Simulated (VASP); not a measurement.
Crystal: SiC.

```
Si C
1.0
     3.08000    0.00000    0.00000
    -1.54000    2.66736    0.00000
     0.00000    0.00000    5.05000
Si C
2 2
Direct
  0.33333 0.66667 0.00000
  0.66667 0.33333 0.50000
  0.33333 0.66667 0.37700
  0.66667 0.33333 0.87700
```

| Quantity | Value |
| --- | --- |
| Program | VASP 6.6.1 |
| Task | relaxation of cell and atoms |
| Functional | LDA |
| Potentials or basis | VASP PAW LDA potentials, release 64 (Si, C) |
| Cutoff | 600 eV |
| k mesh | 12 × 12 × 6 |
| Occupations | gaussian, width 0.02 eV |
| Spin | no spin polarisation |

At the start: pressure -4.6 GPa; volume 10.37 Å³/atom.

Problem. Where does the relaxation end?

Solution. Over 8 steps the energy falls by 3.3 meV/atom and the volume is 10.16 Å³/atom (-2.1 %); space group P6_3mc (No. 186, to 0.1 Å) before and after.

Step by step:
```tsv
step	energy change (eV)	largest force (eV/Å)	pressure (GPa)	volume (Å³)
1	0.0000	0.0924	-4.64	41.49
2	0.0021	0.0617	5.43	39.71
3	-0.0133	0.0229	0.02	40.62
4	-0.0133	0.0214	0.11	40.60
5	-0.0134	0.0059	0.07	40.61
6	-0.0134	0.0035	0.07	40.61
7	-0.0134	0.0036	-0.06	40.63
8	-0.0134	0.0003	0.00	40.62
```

Final structure:
```xyz
4
Lattice="3.0574 0.0000 0.0000 -1.5287 2.6478 0.0000 0.0000 0.0000 5.0179" Properties=species:S:1:pos:R:3 pbc="T T T"
Si    0.0000    1.7652    0.0030
Si    1.5287    0.8826    2.5119
C     0.0000    1.7652    1.8887
C     1.5287    0.8826    4.3977
```

Time and hardware: the LDA cell relaxation behind this (4 atoms in its input) took 3.8 min of wall time on one MPI rank of Intel Xeon 8481C. Command: `mpirun -np 1 vasp_std > vasp.out`. The host was shared with other jobs.
